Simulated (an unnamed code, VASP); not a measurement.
## B3Sb2P in VASP and in the unnamed code

INCAR

```
SYSTEM = B3Sb2P
ALGO = Normal
EDIFF = 1E-6
EDIFFG = -0.04
ENCUT = 600
GGA = PE
IBRION = 2
ISIF = 3
ISMEAR = 0
LASPH = .True.
LCHARG = .False.
LREAL = .False.
LWAVE = .False.
NELM = 80
NSW = 90
PREC = Accurate
SIGMA = 0.1
```

KPOINTS

```
k-points
0
Gamma
  4 4 4
  0 0 0
```

Contents of POSCAR:

```
B3Sb2P
1.0
    5.1401126300      0.0000000000      0.0000000000
    0.0000000000      5.1401126300      0.0000000000
    0.0000000000      0.0000000000      4.2021182900
B Sb P
3 2 1
Direct
    0.5000000000      0.5000000000      0.0000000000
    0.5000000000      0.5000000000      0.6805023400
    0.5000000000      0.5000000000      0.3194976600
    0.0000000000      0.5000000000      0.5000000000
    0.5000000000      0.0000000000      0.5000000000
    0.0000000000      0.0000000000      0.5000000000
```

Input for the unnamed code:

```yaml
crystal:
  lattice:
    - [5.14011263, 0.0, 0.0]
    - [0.0, 5.14011263, 0.0]
    - [0.0, 0.0, 4.20211829]
  atoms:
    - { symbol: B, position: [0.5, 0.5, 0.0] }
    - { symbol: B, position: [0.5, 0.5, 0.68050234] }
    - { symbol: B, position: [0.5, 0.5, 0.31949766] }
    - { symbol: Sb, position: [0.0, 0.5, 0.5] }
    - { symbol: Sb, position: [0.5, 0.0, 0.5] }
    - { symbol: P, position: [0.0, 0.0, 0.5] }
basis:
  ecutwfc: 420
kpoints:
  mp_grid: { grid: [4, 4, 4] }
hamiltonian:
  xc: pbe
scf:
  occupations: { method: gaussian, width: 0.1 }
  lower_state_search: "off"
output:
  forces: true
  stress: true
  eigenvalues: true
relax:
  adjacent_minimum: "off"
  f_tol: 0.04
  max_steps: 70
  cell: { stress_tol: 0.4 }
```

Alike in both runs: task relaxation of cell and atoms; functional PBE; k mesh 4 × 4 × 4; occupations gaussian, width 0.1 eV; no spin polarisation.

```csv
,VASP,unnamed code
version,VASP 6.6.1,unnamed code
potentials or method,"VASP PAW PBE potentials, release 64 (B, Sb, P), cutoff 600 eV","scalar-relativistic, plane waves, PAW"
valence electrons in the cell,24,44
```

The unnamed code gave:

* gap on the k mesh at the Fermi level, each at its own relaxed structure (eV): none
* relaxed volume (Å³/atom): 21.83
* relaxed cell length with the largest relative difference (Å): 4.675

What did VASP give for the same quantities?

gap on the k mesh at the Fermi level, each at its own relaxed structure (eV): none; relaxed volume (Å³/atom): 21.84; relaxed cell length with the largest relative difference (Å): 4.681.

A gap of «none» marks a metal or a gap that the smearing closes. VASP's potentials hold 24 valence electrons a cell and the unnamed code's 44, so a difference there can come from the potentials and not from the codes.

The k mesh is coarse, so the values compare programs but aren't converged. Spin-orbit coupling is off throughout. Noted on VASP's run: the volume moved by over 15 %.

How long it took:

|  | VASP | unnamed code |
| --- | --- | --- |
| wall time | not given | 51 s |
| run on | 1 core | 1 thread |
| processor | Intel Xeon Platinum 8559C (Emerald Rapids) | Intel Xeon at 2.5 GHz (Skylake/Cascade Lake) |
| launch command | `mpirun -np 1 vasp_std > vasp.out` | `dft run input.yaml --threads 1 --pin off --max-ram 2560MiB --backend cpu --events-out ev --progress --plain --runs-dir out` |

Each run was timed once on a host shared with other jobs, which can slow it. The unnamed code's time covers its whole relaxation, of 6 steps. The unnamed code was a development build. These times show the scale of the cost.
